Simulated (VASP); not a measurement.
Write the native input for VASP 6.6.1 that does the following.

```
Task                   : single point
Functional             : PBEsol
Potentials or basis    : VASP PAW PBE potentials, release 64 (Mn_pv, Si)
Cutoff                 : 520 eV
k mesh                 : 3 × 3 × 3
Occupations            : gaussian, width 0.05 eV
Spin                   : no spin polarisation
Hubbard terms          : Mn d U = 5.5 eV
Dipole correction      : no
Further INCAR settings : LREAL = Auto; ALGO = Normal; EDIFF = 1e-06; NBANDS = 50
```

The structure of MnSi15 lies in POSCAR:

```
MnSi15
1.0
    0.0000000000      5.4370000000      5.4370000000
    5.4370000000      0.0000000000      5.4370000000
    5.4370000000      5.4370000000      0.0000000000
Mn Si
1 15
Direct
    0.0000000000      1.0000000000      1.0000000000
    0.9996156210      0.9996156210      0.5003843790
    0.9996156210      0.5003843790      0.9996156210
    0.9996156210      0.5003843790      0.5003843790
    0.5003843790      0.9996156210      0.9996156210
    0.5003843790      0.9996156210      0.5003843790
    0.5003843790      0.5003843790      0.9996156210
    0.5000000000      0.5000000000      0.5000000000
    0.1288894793      0.1288894793      0.1288894793
    0.1288894793      0.1288894793      0.6133315620
    0.1288894793      0.6133315620      0.1288894793
    0.1256551594      0.6247816135      0.6247816135
    0.6133315620      0.1288894793      0.1288894793
    0.6247816135      0.1256551594      0.6247816135
    0.6247816135      0.6247816135      0.1256551594
    0.6247816135      0.6247816135      0.6247816135
```

One way to write it, as run:

INCAR

```
PREC = Accurate
ENCUT = 520
EDIFF = 1E-6
ISMEAR = 0
SIGMA = 0.05
LREAL = Auto
LASPH = T
NELM = 150
ALGO = Normal
ISIF = 2
LWAVE = F
LCHARG = F
LMAXMIX = 4
LDAU = T
LDAUTYPE = 2
LDAUL = 2 -1
LDAUU = 5.5 0
LDAUJ = 0 0
LDAUPRINT = 1
GGA = PS
NBANDS = 50
```

KPOINTS

```
regular mesh
0
Gamma
  3 3 3
```

Potentials or basis: VASP PAW PBE potentials, release 64 (Mn_pv, Si).

The run is started by

```console
$ cat potpaw_PBE.64/Mn_pv/POTCAR potpaw_PBE.64/Si/POTCAR > POTCAR
$ mpirun -np 1 vasp_std > vasp.out
```

Results of the run:

- Pressure: -1.3 GPa
- Largest force: 1.416 eV/Å
- Band gap on the k mesh: zero (an odd number of electrons rules out a gap without spin polarisation)

Caveat: the PAW data sets were made with another functional, which shifts forces and pressure a little; the run has no spin polarisation; U without spin polarisation on a metal has little footing; the U is typed as a test and isn't derived for this compound.

Run time: 12 min on 1 thread of Intel(R) Xeon(R) Platinum 8259CL CPU @ 2.50GHz (Skylake/Cascade Lake), on a shared host, peak memory 0.47 GiB.
